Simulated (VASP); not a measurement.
# Be3CdS4 (P3m1) in VASP: a series of runs

Runs on Be3CdS4. Level: PBE. Tasks: single point, relaxation of cell and atoms.

Program: VASP 6.6.1. These are calculated values, not measurements. Logs are shortened: lines on timing, memory, paths and dates and some standing lists are left out, and cuts for length are marked.

## 1. The cell of the first run

Symmetry: P3m1, No. 156, trigonal system. Conventional cell: a = 3.595 Å, b = 3.595 Å, c = 12.153 Å, α = 90.00°, β = 90.00°, γ = 120.00°. Within 2.7 Å of Be (site symmetry 3m) lie 4 S at 2.08 to 2.18 Å. Be (site symmetry 3m) has 4 S at 2.10 to 2.19 Å within 2.8 Å. Within 2.8 Å of Be (site symmetry 3m) lie 4 S at 2.10 to 2.18 Å. Within 3.3 Å of Cd (site symmetry 3m) lie 4 S at 2.47 to 2.52 Å. Within 2.7 Å of S (site symmetry 3m) lie 1 Be at 2.08 Å and 3 Cd at 2.47 Å. Within 2.8 Å of S (site symmetry 3m) lie 4 Be at 2.10 to 2.18 Å. Within 2.8 Å of S (site symmetry 3m) lie 4 Be at 2.10 to 2.19 Å. Within 2.9 Å of S (site symmetry 3m) lie 3 Be at 2.18 Å and 1 Cd at 2.52 Å.

## 2. Single point, PBE

Contents of INCAR:

```
  ALGO = Normal
  EDIFF = 1E-6
  ENCUT = 600
  GGA = PE
  GGA_COMPAT = F
  ISIF = 2
  ISMEAR = 0
  LASPH = T
  LCHARG = F
  LREAL = F
  LWAVE = F
  NBANDS = 31
  NELM = 120
  PREC = Accurate
  SIGMA = 0.15
```

Contents of KPOINTS:

```
k-points
0
Gamma
  4 4 1
```

Contents of POSCAR:

```
Be3CdS4
1.0
    3.5950140567      0.0000000000      0.0000000000
   -1.7975070284      3.1133735001      0.0000000000
    0.0000000000      0.0000000000     12.1533547047
Be Cd S
3 1 4
Direct
    0.6666666667      0.3333333333      0.7369658128
    0.3333333333      0.6666666667      0.5092605120
    0.6666666667      0.3333333333      0.2798572174
    0.3333333333      0.6666666667      0.0173023142
    0.6666666667      0.3333333333      0.9077105284
    0.3333333333      0.6666666667      0.6819102389
    0.6666666667      0.3333333333      0.4527429156
    0.3333333333      0.6666666667      0.2242504608
```

Potentials or basis: VASP PAW PBE potentials, release 64 (Be, Cd, S).

Started as:

```
$ cat potpaw_PBE.64/Be/POTCAR potpaw_PBE.64/Cd/POTCAR potpaw_PBE.64/S/POTCAR > POTCAR
$ mpirun -np 1 vasp_std > vasp.out
```

OUTCAR:

```text
EDIFF = 1E-6
   ENCUT = 600
   GGA = PE
   ISIF = 2
   ISMEAR = 0
   LASPH = T
   LREAL = F
   NELM = 120
   PREC = Accurate

 ion  position               nearest neighbor table
   1  0.667  0.333  0.737-   5 2.08   6 2.18   6 2.18   6 2.18
   2  0.333  0.667  0.509-   6 2.10   7 2.19   7 2.19   7 2.19
   3  0.667  0.333  0.280-   7 2.10   8 2.18   8 2.18   8 2.18
   4  0.333  0.667  0.017-   5 2.47   5 2.47   5 2.47   8 2.52
   5  0.667  0.333  0.908-   1 2.08   4 2.47   4 2.47   4 2.47
   6  0.333  0.667  0.682-   2 2.10   1 2.18   1 2.18   1 2.18
   7  0.667  0.333  0.453-   3 2.10   2 2.19   2 2.19   2 2.19
   8  0.333  0.667  0.224-   3 2.18   3 2.18   3 2.18   4 2.52

  LATTYP: Found a hexagonal cell.
 ALAT       =     3.5950140567
 C/A-ratio  =     3.3806139595

  Lattice vectors:

 A1 = (   3.5950140567,   0.0000000000,   0.0000000000)
 A2 = (  -1.7975070284,   3.1133735001,   0.0000000000)
 A3 = (   0.0000000000,   0.0000000000,  12.1533547047)

Analysis of symmetry for initial positions (statically):
=====================================================================
 Subroutine PRICEL returns:
 Original cell was already a primitive cell.

 Routine SETGRP: Setting up the symmetry group for a
 hexagonal supercell.

 Subroutine GETGRP returns: Found  6 space group operations
 (whereof  6 operations were pure point group operations)
 out of a pool of 24 trial point group operations.

The static configuration has the point symmetry C_3v.

Analysis of symmetry for dynamics (positions and initial velocities):
=====================================================================
 Subroutine PRICEL returns:
 Original cell was already a primitive cell.

 Routine SETGRP: Setting up the symmetry group for a
 hexagonal supercell.

 Subroutine GETGRP returns: Found  6 space group operations
 (whereof  6 operations were pure point group operations)
 out of a pool of 24 trial point group operations.

The dynamic configuration has the point symmetry C_3v.

 Subroutine INISYM returns: Found  6 space group operations
 (whereof  6 operations are pure point group operations),
 and found     1 'primitive' translations

----------------------------------------------------------------------------------------

                                     Primitive cell

  volume of cell :     136.0279

  direct lattice vectors                    reciprocal lattice vectors
     3.595014057  0.000000000  0.000000000     0.278163029  0.160597500  0.000000000
    -1.797507028  3.113373500  0.000000000     0.000000000  0.321195000  0.000000000
     0.000000000  0.000000000 12.153354705     0.000000000  0.000000000  0.082281808

  length of vectors
     3.595014057  3.595014057 12.153354705     0.321195000  0.321195000  0.082281808

  position of ions in fractional coordinates (direct lattice)
     0.666666667  0.333333333  0.736965813
     0.333333333  0.666666667  0.509260512
     0.666666667  0.333333333  0.279857217
     0.333333333  0.666666667  0.017302314
     0.666666667  0.333333333  0.907710528
     0.333333333  0.666666667  0.681910239
     0.666666667  0.333333333  0.452742916
     0.333333333  0.666666667  0.224250461

  ion indices of the primitive-cell ions
   primitive index   ion index
                 1           1
                 2           2
                 3           3
                 4           4
                 5           5
                 6           6
                 7           7
                 8           8

----------------------------------------------------------------------------------------

 KPOINTS: k-points

Automatic generation of k-mesh.
 Grid dimensions read from file:
 generate k-points for:    4    4    1

 Generating k-lattice:

  Cartesian coordinates                     Fractional coordinates (reciprocal lattice)
     0.069540757  0.040149375  0.000000000     0.250000000  0.000000000  0.000000000
     0.000000000  0.080298750  0.000000000     0.000000000  0.250000000  0.000000000
     0.000000000  0.000000000  0.082281808     0.000000000  0.000000000  1.000000000

  Length of vectors
     0.080298750  0.080298750  0.082281808

  Shift w.r.t. Gamma in fractional coordinates (k-lattice)
     0.000000000  0.000000000  0.000000000

 Subroutine IBZKPT returns following result:
 ===========================================

 Found      4 irreducible k-points:

 Following reciprocal coordinates:
            Coordinates               Weight
  0.000000  0.000000  0.000000      1.000000
  0.250000  0.000000  0.000000      6.000000
  0.500000  0.000000  0.000000      3.000000
  0.250000  0.250000  0.000000      6.000000
   k-points           NKPTS =      4   k-points in BZ     NKDIM =      4   number of bands    NBANDS=     31
   number of dos      NEDOS =    301   number of ions     NIONS =      8
   total plane-waves  NPLWV =  88200
   dimension x,y,z NGX =    30 NGY =   30 NGZ =   98
   dimension x,y,z NGXF=    60 NGYF=   60 NGZF=  196
   ions per type =               3   1   4
   NGX,Y,Z   is equivalent  to a cutoff of  13.87, 13.87, 13.41 a.u.
   NGXF,Y,Z  is equivalent  to a cutoff of  27.75, 27.75, 26.81 a.u.
 SYSTEM =  unknown system
   PREC   = accura    normal or accurate (medium, high low for compatibility)
   ISTART =      0    job   : 0-new  1-cont  2-samecut
   ICHARG =      2    charge: 1-file 2-atom 10-const
   ISPIN  =      1    spin polarized calculation?
   LNONCOLLINEAR =      F non collinear calculations
   LSORBIT =      F    spin-orbit coupling
   LASPH  =      T    aspherical Exc in radial PAW
   ENCUT  =  600.0 eV  44.10 Ry    6.64 a.u.   7.18  7.18 24.27*2*pi/ulx,y,z
   NELM   =    120;   NELMIN=  2; NELMDL= -5     # of ELM steps
   EDIFF  = 0.1E-05   stopping-criterion for ELM
   LREAL  =      F    real-space projection
   EDIFFG = 0.1E-04   stopping-criterion for IOM
   NSW    =      0    number of steps for IOM
   IBRION =     -1    ionic relax: 0-MD 1-quasi-New 2-CG
   NFREE  =      0    steps in history (QN), initial steepest desc. (CG)
   ISIF   =      2    stress and relaxation
   ISYM   =      2    0-nonsym 1-usesym 2-fastsym
   POTIM  = 0.5000    time-step for ionic-motion
   TEBEG  =    0.0;   TEEND  =   0.0 temperature during run
   PSTRESS=    0.0 pullay stress
   NELECT =      42.0000    total number of electrons
   NUPDOWN=      -1.0000    fix difference up-down
   EMIN   =  10.00;   EMAX   =-10.00  energy-range for DOS
   EFERMI =   0.00;   METHOD = LEGACY
   ISMEAR =     0;   SIGMA  =   0.15  broadening in eV -4-tet -1-fermi 0-gaus
   EFERMI_NEDOS =   21; number of points for ismear=-14 and -15
   IALGO  =     38    algorithm
   IMIX   =      4    mixing-type and parameters
     AMIX     =   0.40;   BMIX     =  1.00
     AMIX_MAG =   1.60;   BMIX_MAG =  1.00
  volume/ion in A,a.u.               =      17.00       114.75
  Fermi-wavevector in a.u.,A,eV,Ry     =   1.106493  2.090968 16.657971  1.224326
  Thomas-Fermi vector in A             =   2.242994
   LORBIT       =      0    0 simple, 1 ext, 2 COOP (PROOUT), +10 PAW based schemes
   GGA     = PE    functional components
   LHFCALC =     F    Hartree Fock is set to
   AEXX    =    0.0000 exact exchange contribution
   IVDW    =     0    specifies the selected vdW correction
   LEPSILON=     F    determine dielectric tensor
   LRPA    =     F    only Hartree local field effects (RPA)
 non-spin polarized calculation
 Gauss-broadening in eV      SIGMA  =   0.15
  energy-cutoff  :      600.00
  volume of cell :      136.03
 maximum number of plane-waves:      4556
 NGX is ok and might be reduce to    30

 number of electron      42.0000000 magnetization

 Free energy of the ion-electron system (eV)
  ---------------------------------------------------
  ext. energy  EPLUGINS =         0.00000000
  ---------------------------------------------------
  free energy    TOTEN  =       -35.12995845 eV

  energy without entropy =      -35.12995845  energy(sigma->0) =      -35.12995845

 E-fermi :   4.7884     XC(G=0):  -9.5559

 val. band max:        4.0575419607   @ k =   0.0000   0.0000   0.0000
 cond. band min:       5.9991656044   @ k =   0.0000   0.0000   0.0000
 fundamental gap:      1.9416236437
 Fermi energy:         4.7884265757

 k-point     1 :       0.0000    0.0000    0.0000
  band No.  band energies     occupation
      1     -10.1991      2.00000
      2      -9.6671      2.00000
      3      -9.2926      2.00000
      4      -8.6624      2.00000
      5      -4.4874      2.00000
      6      -4.4586      2.00000
      7      -4.4586      2.00000
      8      -4.0750      2.00000
      9      -4.0750      2.00000
     10      -2.3736      2.00000
     11      -0.2587      2.00000
     12      -0.0648      2.00000
     13       1.7196      2.00000
     14       1.7196      2.00000
     15       2.1895      2.00000
     16       2.1895      2.00000
     17       2.6337      2.00000
     18       2.6337      2.00000
     19       2.7799      2.00000
     20       4.0575      2.00000
     21       4.0575      2.00000
     22       5.9992      0.00000
     23       7.4068      0.00000
     24       7.8308      0.00000
     25       8.2300      0.00000
     26       8.3513      0.00000
     27       8.3513      0.00000
     28       9.0462      0.00000
     29       9.0462      0.00000
     30       9.5990      0.00000
     31       9.7949      0.00000

 k-point     2 :       0.2500    0.0000    0.0000
  band No.  band energies     occupation
      1      -9.7246      2.00000
      2      -9.2590      2.00000
      3      -8.9399      2.00000
      4      -8.4374      2.00000
      5      -4.4635      2.00000
      6      -4.3505      2.00000
      7      -4.2729      2.00000
      8      -4.1107      2.00000
      9      -4.0352      2.00000
     10      -1.7275      2.00000
     11      -0.7487      2.00000
     12      -0.5700      2.00000
     13      -0.0123      2.00000
     14       0.8396      2.00000
     15       0.9807      2.00000
     16       0.9958      2.00000
     17       1.5361      2.00000
     18       1.7731      2.00000
     19       2.0831      2.00000
     20       2.5678      2.00000
     21       3.6025      2.00000
     22       6.5638      0.00000
     23       7.3839      0.00000
     24       7.9404      0.00000
     25       8.4170      0.00000
     26       9.3678      0.00000
     27       9.4301      0.00000
     28       9.8361      0.00000
     29      10.0089      0.00000
     30      10.6517      0.00000
     31      10.6882      0.00000

 k-point     3 :       0.5000    0.0000    0.0000
  band No.  band energies     occupation
      1      -9.0345      2.00000
      2      -8.7361      2.00000
      3      -8.5457      2.00000
      4      -8.3227      2.00000
      5      -4.4628      2.00000
      6      -4.3276      2.00000
      7      -4.1657      2.00000
      8      -3.8920      2.00000
      9      -3.8624      2.00000
     10      -2.0191      2.00000
     11      -1.8749      2.00000
     12      -1.4170      2.00000
     13      -0.4638      2.00000
     14      -0.2885      2.00000
     15       0.4434      2.00000
     16       1.0260      2.00000
     17       1.0384      2.00000
     18       1.2093      2.00000
     19       1.4754      2.00000
     20       1.6169      2.00000
     21       3.1534      2.00000
     22       6.5856      0.00000
     23       6.7946      0.00000
     24       7.2927      0.00000
     25       7.7636      0.00000
     26       8.1613      0.00000
     27       9.0606      0.00000
     28       9.6022      0.00000
     29       9.6627      0.00000
     30      10.8954      0.00000
     31      11.5317      0.00000

 k-point     4 :       0.2500    0.2500    0.0000
  band No.  band energies     occupation
      1      -9.0653      2.00000
      2      -8.7471      2.00000
      3      -8.5493      2.00000
      4      -8.2945      2.00000
      5      -4.4530      2.00000
      6      -4.2517      2.00000
      7      -4.1788      2.00000
      8      -4.0544      2.00000
      9      -3.8006      2.00000
     10      -1.5321      2.00000
     11      -1.3534      2.00000
     12      -1.0691      2.00000
     13      -0.7022      2.00000
     14      -0.3345      2.00000
     15      -0.0988      2.00000
     16       0.2244      2.00000
     17       0.5948      2.00000
     18       1.3361      2.00000
     19       1.4172      2.00000
     20       1.8117      2.00000
     21       2.0730      2.00000
     22       6.9207      0.00000
     23       7.6744      0.00000
     24       8.3177      0.00000
     25       9.4436      0.00000
     26       9.6672      0.00000
     27       9.9711      0.00000
     28       9.9931      0.00000
     29      10.2677      0.00000
     30      10.4590      0.00000
     31      10.7810      0.00000

------------------------ aborting loop because EDIFF is reached ----------------------------------------

  FORCE on cell =-STRESS in cart. coord.  units (eV):
  Direction    XX          YY          ZZ          XY          YZ          ZX
  --------------------------------------------------------------------------------------
  -------------------------------------------------------------------------------------
  Total        0.2146334      0.2146334      0.2042919     -0.0000000      0.0000000      0.0000000
  in kB        2.5280167      2.5280167      2.4062113     -0.0000000      0.0000000      0.0000000
  external PRESSURE =       2.4874149 kB  Pullay stress =       0.0000000 kB

 VOLUME and BASIS-vectors are now :
 -----------------------------------------------------------------------------
  energy-cutoff  :      600.00
  volume of cell :      136.03
      direct lattice vectors                 reciprocal lattice vectors
     3.595014057  0.000000000  0.000000000     0.278163029  0.160597500  0.000000000
    -1.797507028  3.113373500  0.000000000     0.000000000  0.321195000  0.000000000
     0.000000000  0.000000000 12.153354705     0.000000000  0.000000000  0.082281808

 POSITION                                       TOTAL-FORCE (eV/Angst)
 -----------------------------------------------------------------------------------
      1.79751      1.03779      8.95661         0.000000      0.000000     -0.032773
     -0.00000      2.07558      6.18922        -0.000000     -0.000000      0.008686
      1.79751      1.03779      3.40120         0.000000      0.000000     -0.027494
     -0.00000      2.07558      0.21028        -0.000000      0.000000      0.058087
      1.79751      1.03779     11.03173        -0.000000      0.000000     -0.023284
     -0.00000      2.07558      8.28750         0.000000     -0.000000     -0.007081
      1.79751      1.03779      5.50235         0.000000      0.000000      0.009087
     -0.00000      2.07558      2.72540         0.000000     -0.000000      0.014772
 -----------------------------------------------------------------------------------
    total drift:                               -0.000000     -0.000000      0.000766

  FREE ENERGIE OF THE ION-ELECTRON SYSTEM (eV)
  ---------------------------------------------------
  free  energy   TOTEN  =       -35.1299584458 eV

  energy  without entropy=      -35.1299584458  energy(sigma->0) =      -35.12995845
```

Run time: 30 s. Hardware: 1 thread of Intel Xeon 8481C, shared host; peak memory 0.28 GiB.

Results:

```yaml
Free_energy: -35.1300 eV
Pressure: 0.2 GPa
Largest_force: 0.058 eV/Å
Band_gap_on_the_k_mesh: 1.94 eV
```

Forces in eV/Å, atoms in the order of the input:
```
Be   0.000  0.000 -0.033
Be   0.000  0.000  0.009
Be   0.000  0.000 -0.027
Cd   0.000  0.000  0.058
S    0.000  0.000 -0.023
S    0.000  0.000 -0.007
S    0.000  0.000  0.009
S    0.000  0.000  0.015
```

Caveat: the k points lie up to 0.52 Å⁻¹ apart.

(Part 1 of 2 ends here.)
